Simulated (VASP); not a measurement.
# Si33C31 (a cell with a defect) in VASP: a series of runs, part 3 of 3

VASP 6.6.1. Earlier steps stand in the parts before.

## (5) Single point, PBEsol, collinear spin

File INCAR:

```
ALGO = Normal
EDIFF = 1E-6
ENCUT = 520
GGA = PS
ISIF = 2
ISMEAR = -1
ISPIN = 2
ISYM = 0
LASPH = T
LCHARG = T
LELF = T
LORBIT = 11
LREAL = Auto
LVHAR = T
LWAVE = F
MAGMOM = 0 0 0 0 0 0 0 0.2 0.2 0 0 0 0 0 0 0 0.2 0 0 0 0 0 0 0 0.2 0 0 0 0 0 0 0 0.2 0 0 0 0 0 0 0 0 0 0 0 0 0 0 0 0 0 0 0 0 0 0 0 0 0 0 0 0 0 0 0
NBANDS = 170
NELECT = 257.0
NELM = 150
PREC = Accurate
SIGMA = 0.05
```

File KPOINTS:

```
Automatic mesh
0
Gamma
  1 1 1
  0.25 0.25 0.25
```

File POSCAR:

```
Si33C31
1.0
    8.7137060000      0.0000000000      0.0000000000
    0.0000000000      8.7137060000      0.0000000000
    0.0000000000      0.0000000000      8.7137060000
Si C
33 31
Direct
    0.9996740000      0.9996640000      0.9994450000
    0.0024900000      0.0024760000      0.4990320000
    0.0024750000      0.4992520000      0.0022650000
    0.0005590000      0.4994380000      0.4992210000
    0.4992700000      0.0024740000      0.0022640000
    0.4994430000      0.0005700000      0.4992090000
    0.4994540000      0.4994280000      0.0003150000
    0.4822690000      0.4822160000      0.4820470000
    0.6253310000      0.6254280000      0.6251470000
    0.2504920000      0.2504840000      0.9994480000
    0.2479160000      0.2479360000      0.4989630000
    0.2477230000      0.7508440000      0.0022180000
    0.2500060000      0.7508770000      0.4990750000
    0.7508490000      0.2477370000      0.0022110000
    0.7509030000      0.2499790000      0.4990820000
    0.7509160000      0.7508840000      0.9999400000
    0.7681180000      0.7681550000      0.4817700000
    0.2505120000      0.9996610000      0.2502820000
    0.2477270000      0.0024340000      0.7506200000
    0.2479200000      0.4991930000      0.2476810000
    0.2499970000      0.4993060000      0.7506730000
    0.7508550000      0.0024230000      0.2474870000
    0.7509240000      0.0001750000      0.7506940000
    0.7509030000      0.4993180000      0.2497940000
    0.7681110000      0.4819960000      0.7678430000
    0.9996760000      0.2504850000      0.2502650000
    0.0024280000      0.2477140000      0.7506160000
    0.0024190000      0.7508340000      0.2475000000
    0.0001870000      0.7508890000      0.7506870000
    0.4991950000      0.2479200000      0.2476710000
    0.4993260000      0.2499770000      0.7506790000
    0.4993270000      0.7508730000      0.2497710000
    0.4819240000      0.7681500000      0.7679290000
    0.1253350000      0.1253270000      0.1251070000
    0.1254140000      0.1254320000      0.6250690000
    0.1254100000      0.6253140000      0.1252020000
    0.1254380000      0.6254360000      0.6252170000
    0.6252950000      0.1254410000      0.1251890000
    0.6254520000      0.1254230000      0.6252200000
    0.6254520000      0.6254300000      0.1251920000
    0.3748950000      0.3749110000      0.1251110000
    0.3696330000      0.3696400000      0.6256860000
    0.3748560000      0.8758890000      0.1253430000
    0.3695730000      0.8814600000      0.6246350000
    0.8758880000      0.3748660000      0.1253480000
    0.8814420000      0.3695930000      0.6246500000
    0.8758510000      0.8758540000      0.1250600000
    0.8811180000      0.8811230000      0.6257530000
    0.3748980000      0.1253670000      0.3746640000
    0.3748530000      0.1255740000      0.8756730000
    0.3696300000      0.6258710000      0.3694060000
    0.3695860000      0.6248770000      0.8812140000
    0.8758870000      0.1255650000      0.3746160000
    0.8758520000      0.1252990000      0.8756470000
    0.8814200000      0.6248930000      0.3693960000
    0.8811120000      0.6259770000      0.8808680000
    0.1253410000      0.3749120000      0.3746560000
    0.1255600000      0.3748580000      0.8756670000
    0.1255600000      0.8758830000      0.3746190000
    0.1252820000      0.8758630000      0.8756330000
    0.6258790000      0.3696300000      0.3694040000
    0.6248850000      0.3696150000      0.8811880000
    0.6248710000      0.8814570000      0.3693500000
    0.6259710000      0.8811080000      0.8808780000
```

Potentials or basis: VASP PAW PBE potentials, release 64 (Si, C).

Run with:

```sh
cat potpaw_PBE.64/Si/POTCAR potpaw_PBE.64/C/POTCAR > POTCAR
mpirun -np 1 vasp_std > vasp.out
```

OUTCAR:

```text
EDIFF = 1E-6
   ENCUT = 520
   GGA = PS
   ISIF = 2
   ISMEAR = -1
   ISPIN = 2
   ISYM = 0
   LASPH = T
   LORBIT = 11
   LREAL = Auto
   NELECT = 257.0
   NELM = 150
   PREC = Accurate

 ion  position               nearest neighbor table
   1  1.000  1.000  0.999-  60 1.88  47 1.88  54 1.88  34 1.90  22 3.06  12 3.06  19 3.06  27 3.06
                            28 3.06  14 3.06  23 3.07  29 3.07  16 3.07  10 3.09  26 3.09  18 3.09
   2  0.002  0.002  0.499-  48 1.86  35 1.87  59 1.88  53 1.88  17 2.89  11 3.02  18 3.06  26 3.06
                            27 3.06  19 3.06  15 3.08  13 3.08  28 3.10  22 3.10  23 3.10  29 3.10
   3  0.002  0.499  0.002-  56 1.86  36 1.87  45 1.88  58 1.88  25 2.89  20 3.02  26 3.06  10 3.06
[... 1522 lines left out ...]
      4.35049      0.02156      0.01973         0.064707      0.043921      0.042261
      4.35200      0.00497      4.34996         0.048386      0.032952      0.049327
[... 56 lines left out ...]
      5.44494      7.68076      3.21841        -0.061539     -0.082193     -0.038264
      5.45453      7.67772      7.67571        -0.062827     -0.021869     -0.021040
 -----------------------------------------------------------------------------------
    total drift:                                0.060283      0.064426      0.041870

  FREE ENERGIE OF THE ION-ELECTRON SYSTEM (eV)
  ---------------------------------------------------
  free  energy   TOTEN  =      -491.1791966443 eV

  energy  without entropy=     -491.0954192133  energy(sigma->0) =     -491.13730793

 total charge

# of ion       s       p       d       tot
------------------------------------------
    1        0.710   0.982   0.000   1.691
    2        0.711   0.991   0.000   1.703
    3        0.711   0.991   0.000   1.703
    4        0.709   0.973   0.000   1.681
    5        0.711   0.991   0.000   1.703
    6        0.708   0.973   0.000   1.681
[... 56 lines left out ...]
   63        0.837   1.712   0.000   2.550
   64        0.837   1.712   0.000   2.549
--------------------------------------------------
tot         49.510  85.901   0.000 135.411

 magnetization (x)

# of ion       s       p       d       tot
------------------------------------------
    1        0.000   0.000   0.000   0.000
    2        0.000   0.000   0.000   0.000
    3        0.000   0.000   0.000   0.000
    4        0.000   0.000   0.000   0.000
    5        0.000   0.000   0.000   0.000
    6        0.000   0.000   0.000   0.000
[... 56 lines left out ...]
   63        0.000  -0.000   0.000  -0.000
   64        0.000  -0.000   0.000  -0.000
--------------------------------------------------
tot          0.001   0.001   0.000   0.002
```

stdout:

```text
POSCAR found type information on POSCAR SiC
 POSCAR found :  2 types and      64 ions
 scaLAPACK will be used
 -----------------------------------------------------------------------------
|                                                                             |
|                                                                             |
|     You enforced a specific xc type in the INCAR file but a different       |
|     I HOPE YOU KNOW WHAT YOU ARE DOING!                                     |
|                                                                             |
 -----------------------------------------------------------------------------

 LDA part: xc-table for (Slater+PW92), standard interpolation
 POSCAR, INCAR and KPOINTS ok, starting setup
 FFT: planning ... GRIDC
 FFT: planning ... GRID_SOFT
 FFT: planning ... GRID
 WAVECAR not read
 entering main loop
 the old and the new charge density differ
 old charge density:   256.00000 new  257.00000
    0.499E+01
```

Run time: 30 min. Hardware: 1 thread of Intel Xeon Platinum 8259CL at 2.50GHz (Skylake/Cascade Lake), shared host; peak memory 1.2 GiB.

What came out:

* Free energy: -491.1792 eV
* Largest force: 0.112 eV/Å
* Net moment: 0.01 μB per cell
* Valence electrons inside the program's atomic spheres: Si 1.69, 1.70, 1.68, 1.76, 2.03 (each value once); C 2.53, 2.57, 2.54, 2.55 (each value once)

Forces in eV/Å, atoms in the order of the input:
```
Si   0.060  0.062  0.062
Si   0.043  0.045  0.065
Si   0.043  0.069  0.041
Si   0.033  0.051  0.048
Si   0.065  0.044  0.042
Si   0.048  0.033  0.049
Si   0.048  0.053  0.035
Si   0.046  0.055  0.047
Si  -0.029 -0.031 -0.029
Si   0.034  0.038  0.077
Si   0.017  0.016  0.086
Si   0.034  0.051  0.076
Si   0.026  0.045  0.075
Si   0.048  0.037  0.075
Si   0.041  0.031  0.074
Si   0.019  0.024  0.080
Si   0.032  0.032  0.072
Si   0.031  0.079  0.033
Si   0.031  0.079  0.050
Si   0.015  0.086  0.018
Si   0.027  0.075  0.044
Si   0.047  0.081  0.033
Si   0.019  0.079  0.021
Si   0.041  0.074  0.027
Si   0.032  0.076  0.037
Si   0.077  0.036  0.034
Si   0.077  0.037  0.052
Si   0.077  0.052  0.036
Si   0.079  0.025  0.019
Si   0.083  0.017  0.019
Si   0.072  0.031  0.042
Si   0.072  0.045  0.028
Si   0.079  0.031  0.028
C   -0.033 -0.035 -0.033
C   -0.039 -0.042 -0.046
C   -0.041 -0.048 -0.043
C   -0.025 -0.033 -0.034
C   -0.042 -0.045 -0.042
C   -0.032 -0.026 -0.034
C   -0.032 -0.033 -0.025
C   -0.055 -0.058 -0.051
C   -0.051 -0.056 -0.043
C   -0.049 -0.054 -0.055
C   -0.035 -0.083 -0.065
C   -0.052 -0.053 -0.055
C   -0.081 -0.038 -0.067
C   -0.051 -0.054 -0.054
C   -0.020 -0.024 -0.064
C   -0.054 -0.052 -0.054
C   -0.048 -0.060 -0.053
C   -0.049 -0.043 -0.049
C   -0.040 -0.064 -0.075
C   -0.051 -0.058 -0.047
C   -0.049 -0.053 -0.052
C   -0.078 -0.064 -0.040
C   -0.021 -0.068 -0.022
C   -0.050 -0.056 -0.054
C   -0.056 -0.052 -0.053
C   -0.055 -0.054 -0.046
C   -0.049 -0.052 -0.052
C   -0.038 -0.055 -0.049
C   -0.061 -0.042 -0.077
C   -0.062 -0.082 -0.038
C   -0.063 -0.022 -0.021
```

Caveat: the cell carries a net charge on a neutralising background, which shifts energy and pressure; the PAW data sets were made with another functional, which shifts forces and pressure a little.
